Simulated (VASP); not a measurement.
# Sb3P2 (R-3m) in VASP: relaxation of cell and atoms with PBE

Aim: the relaxation of cell and atoms of Sb3P2 with PBE.

Program: VASP 6.6.1. These are calculated values, not measurements. Logs are shortened: lines on timing, memory, paths and dates and some standing lists are left out, and cuts for length are marked.

### 1 The cell of the first run

It takes space group R-3m (No. 166, trigonal). The conventional cell has a = 3.907 Å, b = 3.907 Å, c = 27.169 Å, α = 90.00°, β = 90.00°, γ = 120.00°. Within 4.1 Å of Sb (site symmetry -3m) lie 6 P at 2.89 Å and 12 Sb at 3.91 to 4.05 Å. Within 3.6 Å of Sb (site symmetry 3m) lie 3 P at 2.74 Å and 3 Sb at 3.24 Å. Within 3.6 Å of P (site symmetry 3m) lie 6 Sb at 2.74 to 2.89 Å.

### 2 Relaxation of cell and atoms, PBE

Contents of INCAR:

```
SYSTEM = Sb3P2
PREC = Accurate ; ENCUT = 600
EDIFF = 1E-6 ; ISMEAR = 0
SIGMA = 0.1 ; LREAL = .False.
LASPH = .True. ; NELM = 60
ALGO = Normal ; ISIF = 3
LWAVE = .False. ; LCHARG = .False.
GGA = PE ; IBRION = 2
NSW = 90 ; EDIFFG = -0.04
```

Contents of KPOINTS:

```
regular mesh
0
Gamma
  6 6 6
  0 0 0
```

Contents of POSCAR:

```
Sb3P2
1.0
    1.9536702391      1.1279520384      9.0562525684
   -1.9536702391      1.1279520384      9.0562525684
    0.0000000000     -2.2559040768      9.0562525684
Sb P
3 2
Direct
    0.0000000000      0.0000000000      0.0000000000
    0.2095000000      0.2095000000      0.2095000000
    0.7905000000      0.7905000000      0.7905000000
    0.4000000000      0.4000000000      0.4000000000
    0.6000000000      0.6000000000      0.6000000000
```

Potentials or basis: VASP PAW PBE potentials, release 64 (Sb, P).

Launch:

```
cat potpaw_PBE.64/Sb/POTCAR potpaw_PBE.64/P/POTCAR > POTCAR
mpirun -np 1 vasp_std > vasp.out
```

OUTCAR:

```text
SYSTEM = Sb3P2
   PREC = Accurate
   ENCUT = 600
   EDIFF = 1E-6
   ISMEAR = 0
   LREAL = .False.
   LASPH = .True.
   NELM = 60
   ISIF = 3
   GGA = PE
   IBRION = 2
   NSW = 90
   EDIFFG = -0.04

 ion  position               nearest neighbor table
   1  0.000  0.000  0.000-   5 2.89   4 2.89   5 2.89   5 2.89   4 2.89   4 2.89
   2  0.209  0.209  0.209-   5 2.74   5 2.74   5 2.74   3 3.24   3 3.24   3 3.24
   3  0.791  0.791  0.791-   4 2.74   4 2.74   4 2.74   2 3.24   2 3.24   2 3.24
   4  0.400  0.400  0.400-   3 2.74   3 2.74   3 2.74   1 2.89   1 2.89   1 2.89
   5  0.600  0.600  0.600-   2 2.74   2 2.74   2 2.74   1 2.89   1 2.89   1 2.89

  LATTYP: Found a trigonal (rhomboedric) cell.
 ALAT       =     9.3329959706
 COS(alpha) =     0.9123624232

  Lattice vectors:

 A1 = (   1.9536702391,   1.1279520384,   9.0562525684)
 A2 = (  -1.9536702391,   1.1279520384,   9.0562525684)
 A3 = (   0.0000000000,  -2.2559040768,   9.0562525684)

Analysis of symmetry for initial positions (statically):
=====================================================================
 Subroutine PRICEL returns:
 Original cell was already a primitive cell.

 Routine SETGRP: Setting up the symmetry group for a
 trigonal (rhombohedral) supercell.

 Subroutine GETGRP returns: Found 12 space group operations
 (whereof 12 operations were pure point group operations)
 out of a pool of 12 trial point group operations.

The static configuration has the point symmetry D_3d.

Analysis of symmetry for dynamics (positions and initial velocities):
=====================================================================
 Subroutine PRICEL returns:
 Original cell was already a primitive cell.

 Routine SETGRP: Setting up the symmetry group for a
 trigonal (rhombohedral) supercell.

 Subroutine GETGRP returns: Found 12 space group operations
 (whereof 12 operations were pure point group operations)
 out of a pool of 12 trial point group operations.

The dynamic configuration has the point symmetry D_3d.

 Subroutine INISYM returns: Found 12 space group operations
 (whereof 12 operations are pure point group operations),
 and found     1 'primitive' translations

----------------------------------------------------------------------------------------

                                     Primitive cell

  volume of cell :     119.7407

  direct lattice vectors                    reciprocal lattice vectors
[... 118 lines left out ...]
   GGA     = PE    functional components
   LHFCALC =     F    Hartree Fock is set to
   AEXX    =    0.0000 exact exchange contribution
   IVDW    =     0    specifies the selected vdW correction
   LEPSILON=     F    determine dielectric tensor
   LRPA    =     F    only Hartree local field effects (RPA)
 conjugate gradient relaxation of ions
 non-spin polarized calculation
 Gauss-broadening in eV      SIGMA  =   0.10
  energy-cutoff  :      600.00
  volume of cell :      119.74
 maximum number of plane-waves:      4017
 NGX is ok and might be reduce to    80

--------------------------------------- Ionic step        1  -------------------------------------------

 number of electron      25.0000000 magnetization

 Free energy of the ion-electron system (eV)
  ---------------------------------------------------
  ext. energy  EPLUGINS =         0.00000000
  ---------------------------------------------------
  free energy    TOTEN  =       -22.25159057 eV

  energy without entropy =      -22.23682613  energy(sigma->0) =      -22.24420835

------------------------ aborting loop because EDIFF is reached ----------------------------------------

  FORCE on cell =-STRESS in cart. coord.  units (eV):
  Direction    XX          YY          ZZ          XY          YZ          ZX
  --------------------------------------------------------------------------------------
  -------------------------------------------------------------------------------------
  Total        0.0276851      0.0276851      0.0375260      0.0000000      0.0000000      0.0000000
  in kB        0.3704370      0.3704370      0.5021129      0.0000000      0.0000000      0.0000000
  external PRESSURE =       0.4143290 kB  Pullay stress =       0.0000000 kB
[... 98 lines left out ...]
  FREE ENERGIE OF THE ION-ELECTRON SYSTEM (eV)
  ---------------------------------------------------
  free  energy   TOTEN  =       -22.2883816905 eV

  energy  without entropy=      -22.2697065232  energy(sigma->0) =      -22.27904411

[... ionic steps 4 to 12 ...]

--------------------------------------- Ionic step       13  -------------------------------------------

 number of electron      25.0000000 magnetization

------------------------ aborting loop because EDIFF is reached ----------------------------------------
[... 73 lines left out ...]
--------------------------------------- Ionic step       15  -------------------------------------------

 number of electron      25.0000000 magnetization

 Free energy of the ion-electron system (eV)
  ---------------------------------------------------
  ext. energy  EPLUGINS =         0.00000000
  ---------------------------------------------------
  free energy    TOTEN  =       -22.37569739 eV

  energy without entropy =      -22.36894236  energy(sigma->0) =      -22.37231987

 E-fermi :   7.7855     XC(G=0): -10.0988

 val. band max:        7.7357351440   @ k =   0.5000   0.3333   0.0000
 cond. band min:       7.8372527769   @ k =   0.3333   0.3333   0.1667
 fundamental gap:      0.1015176329
 Fermi energy:         7.7855233440

 k-point     1 :       0.0000    0.0000    0.0000
  band No.  band energies     occupation
      1      -5.7822      2.00000
      2      -4.0868      2.00000
      3      -3.4410      2.00000
      4       1.4546      2.00000
      5       1.4725      2.00000
      6       5.7542      2.00000
[... 433 lines left out ...]
      3      -2.0322      2.00000
      4      -0.9910      2.00000
      5      -0.5927      2.00000
      6       2.6438      2.00000
[... 8 lines left out ...]
     15       9.6196      0.00000
     16      10.0321      0.00000

 [... further k-points ...]

------------------------ aborting loop because EDIFF is reached ----------------------------------------

  FORCE on cell =-STRESS in cart. coord.  units (eV):
  Direction    XX          YY          ZZ          XY          YZ          ZX
  --------------------------------------------------------------------------------------
  -------------------------------------------------------------------------------------
  Total       -0.0562761     -0.0562761      0.0714729      0.0000000     -0.0000000     -0.0000000
  in kB       -0.7608721     -0.7608721      0.9663383      0.0000000     -0.0000000     -0.0000000
  external PRESSURE =      -0.1851353 kB  Pullay stress =       0.0000000 kB
[... 20 lines left out ...]
  FREE ENERGIE OF THE ION-ELECTRON SYSTEM (eV)
  ---------------------------------------------------
  free  energy   TOTEN  =       -22.3756973870 eV

  energy  without entropy=      -22.3689423577  energy(sigma->0) =      -22.37231987

 reached required accuracy - stopping structural energy minimisation
```

OSZICAR:

```text
N       E                     dE             d eps       ncg     rms          rms(c)
DAV:   1     0.134529091563E+03    0.13453E+03   -0.98494E+03  1024   0.139E+03
DAV:   2    -0.129810430954E+02   -0.14751E+03   -0.14609E+03  1312   0.212E+02
DAV:   3    -0.223663571418E+02   -0.93853E+01   -0.92361E+01  1424   0.575E+01
[... 126 lines left out ...]
DAV:   2    -0.223762010424E+02    0.44350E-03   -0.75798E-03  1408   0.520E-01    0.138E-01
DAV:   3    -0.223758295458E+02    0.37150E-03   -0.44959E-04  1320   0.127E-01    0.641E-02
DAV:   4    -0.223757035898E+02    0.12596E-03   -0.19985E-04  1216   0.749E-02    0.196E-02
DAV:   5    -0.223756978578E+02    0.57320E-05   -0.11798E-05  1416   0.193E-02    0.127E-02
DAV:   6    -0.223756973870E+02    0.47081E-06   -0.18543E-06   776   0.828E-03
  15 F= -.22375697E+02 E0= -.22372320E+02  d E =-.227274E-02
```

CONTCAR:

```text
Sb3P2
   1.00000000000000
     2.0205025782981707    1.1665377074213248    8.3794046262802873
    -2.0205025782981707    1.1665377074213248    8.3794046262802873
     0.0000000000000000   -2.3330754148426491    8.3794046262802873
  Sb              P
     3     2
Direct
     0.0000000000000000    0.0000000000000000    0.0000000000000000
     0.2057550846668727    0.2057550846668727    0.2057550846668727
     0.7942449153331272    0.7942449153331272    0.7942449153331272
     0.3967705707830859    0.3967705707830859    0.3967705707830859
     0.6032294292169142    0.6032294292169142    0.6032294292169142

  0.00000000E+00  0.00000000E+00  0.00000000E+00
  0.00000000E+00  0.00000000E+00  0.00000000E+00
  0.00000000E+00  0.00000000E+00  0.00000000E+00
  0.00000000E+00  0.00000000E+00  0.00000000E+00
  0.00000000E+00  0.00000000E+00  0.00000000E+00
```

Run time: 45 min. Hardware: 1 thread of Intel Xeon Platinum 8559C (Emerald Rapids), shared host; peak memory 1.1 GiB.

Results:

* Free energy: -22.3757 eV
* Relaxed volume: 23.70 Å³/atom
* Relaxed cell: a = 8.698 Å, b = 8.698 Å, c = 8.698 Å, α = 26.86°, β = 26.86°, γ = 26.86°
* Space group after relaxing (to 0.1 Å): R-3m (No. 166)
* Energy gained by relaxing: 24.8 meV/atom
* Ionic steps: 15
* Pressure after relaxing: 0.0 GPa
* Largest force after relaxing: 0.026 eV/Å
* Band gap on the k mesh: zero (an odd number of electrons rules out a gap without spin polarisation)

Forces on the atoms (eV/Å):
```
Sb   0.000  0.000  0.000
Sb   0.000  0.000  0.026
Sb   0.000  0.000 -0.026
P    0.000  0.000  0.010
P    0.000  0.000 -0.010
```

Step by step:
| step | energy change (eV) | largest force (eV/Å) | pressure (GPa) | volume (Å³) |
| --- | --- | --- | --- | --- |
| 1 | 0.0000 | 0.4194 | 0.04 | 119.74 |
| 2 | -0.0219 | 0.2906 | -0.29 | 119.85 |
| 3 | -0.0368 | 0.0981 | -0.83 | 120.06 |
| 4 | -0.0465 | 0.0552 | 0.63 | 117.52 |
| 5 | -0.0467 | 0.0599 | 0.46 | 117.80 |
| 6 | -0.0607 | 0.0315 | 0.48 | 117.93 |
| 7 | -0.0981 | 0.2078 | 0.18 | 118.17 |
| 8 | 0.0248 | 0.5972 | 0.40 | 118.00 |
| 9 | -0.1034 | 0.2347 | 0.15 | 118.21 |
| 10 | -0.1102 | 0.2258 | -0.24 | 118.88 |
| 11 | -0.1102 | 0.2265 | -0.20 | 118.81 |
| 12 | -0.1190 | 0.1412 | 0.16 | 118.19 |
| 13 | -0.1218 | 0.0573 | 0.55 | 117.58 |
| 14 | -0.1223 | 0.0521 | -0.52 | 119.34 |
| 15 | -0.1241 | 0.0258 | -0.02 | 118.50 |

Final structure:
```cif
data_structure
_symmetry_space_group_name_H-M 'P 1'
_symmetry_Int_Tables_number 1
_cell_length_a 8.6981
_cell_length_b 8.6981
_cell_length_c 8.6981
_cell_angle_alpha 26.864
_cell_angle_beta 26.864
_cell_angle_gamma 26.864
_cell_volume 118.50
loop_
_atom_site_label
_atom_site_type_symbol
_atom_site_fract_x
_atom_site_fract_y
_atom_site_fract_z
_atom_site_occupancy
Sb1 Sb 0.00000 0.00000 0.00000 1
Sb2 Sb 0.20576 0.20576 0.20576 1
Sb3 Sb 0.79424 0.79424 0.79424 1
P1 P 0.39677 0.39677 0.39677 1
P2 P 0.60323 0.60323 0.60323 1
```

Caveat: spin-orbit coupling is left out, which moves the levels of the heavy elements; an odd number of electrons without spin polarisation forces a metal; a magnetic or distorted state may lie lower.

The gap in the log of VASP goes by the Fermi energy; the results here count the filled bands.